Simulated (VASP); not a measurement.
Write the native input for VASP 6.6.1 that does the following.

* Task: single point
* Functional: r2SCAN
* Potentials or basis: VASP PAW PBE potentials, release 64 (C, Zn)
* Cutoff: 660 eV
* k mesh: 8 × 8 × 8
* Occupations: fermi-dirac, width 0.02 eV
* Spin: no spin polarisation
* Dipole correction: no
* Further INCAR settings: ALGO = Normal; EDIFF = 1e-06; NBANDS = 21

Zn2C:

```
C Zn
1.0
     0.00000    2.69911    2.53376
     2.69911    0.00000    2.53376
     2.69911    2.69911    0.00000
C Zn
1 2
Cartesian
  0.0000 0.0000 0.0000
  1.3496 1.3496 1.2669
  4.0487 4.0487 3.8006
```

This cell differs from its parent crystal: epitaxial xy strain +4.7%.

The input as run:

POSCAR

```
Zn2C
1.0
    0.0000000000      2.6991126314      2.5337605148
    2.6991126314      0.0000000000      2.5337605148
    2.6991126314      2.6991126314      0.0000000000
C Zn
1 2
Direct
    0.0000000000      0.0000000000      0.0000000000
    0.2500000000      0.2500000000      0.2500000000
    0.7500000000      0.7500000000      0.7500000000
```

INCAR.step1

```
SYSTEM = Zn2C
ALGO = Normal
EDIFF = 1E-5
ENCUT = 660
GGA = PE
GGA_COMPAT = .FALSE.
ISMEAR = -1
LASPH = .TRUE.
LCHARG = .FALSE.
LREAL = .FALSE.
LWAVE = .TRUE.
NBANDS = 21
NELM = 120
PREC = Accurate
SIGMA = 0.02
```

INCAR.step2

```
SYSTEM = Zn2C
ALGO = Normal
EDIFF = 1E-6
ENCUT = 660
GGA_COMPAT = .FALSE.
ISIF = 2
ISMEAR = -1
ISTART = 1
LASPH = .TRUE.
LCHARG = .FALSE.
LMIXTAU = .TRUE.
LREAL = .FALSE.
LWAVE = .FALSE.
METAGGA = R2SCAN
NBANDS = 21
NELM = 120
PREC = Accurate
SIGMA = 0.02
```

KPOINTS

```
k-points
0
G
  8 8 8
  0 0 0
```

Potentials or basis: VASP PAW PBE potentials, release 64 (C, Zn).

Run with:

```bash
$ cat potpaw_PBE.64/C/POTCAR potpaw_PBE.64/Zn/POTCAR > POTCAR
$ cp INCAR.step1 INCAR
$ mpirun -np 1 vasp_std > vasp.out
$ cp INCAR.step2 INCAR
$ mpirun -np 1 vasp_std > vasp.out
```

Results of the run:

```
Pressure               : -8.6 GPa
Band gap on the k mesh : 0.30 eV
```

Caveat: the cell differs from its parent crystal (epitaxial xy strain +4.7%); the stress differs along the axes, from -13 to 0 GPa; the structure was generated, so it needn't be the stable form of Zn2C; the PAW data sets were made with another functional, which shifts forces and pressure a little.

It took 2.6 min on 1 thread of Intel Xeon 8259CL, with other jobs on the host, peak memory 0.22 GiB.
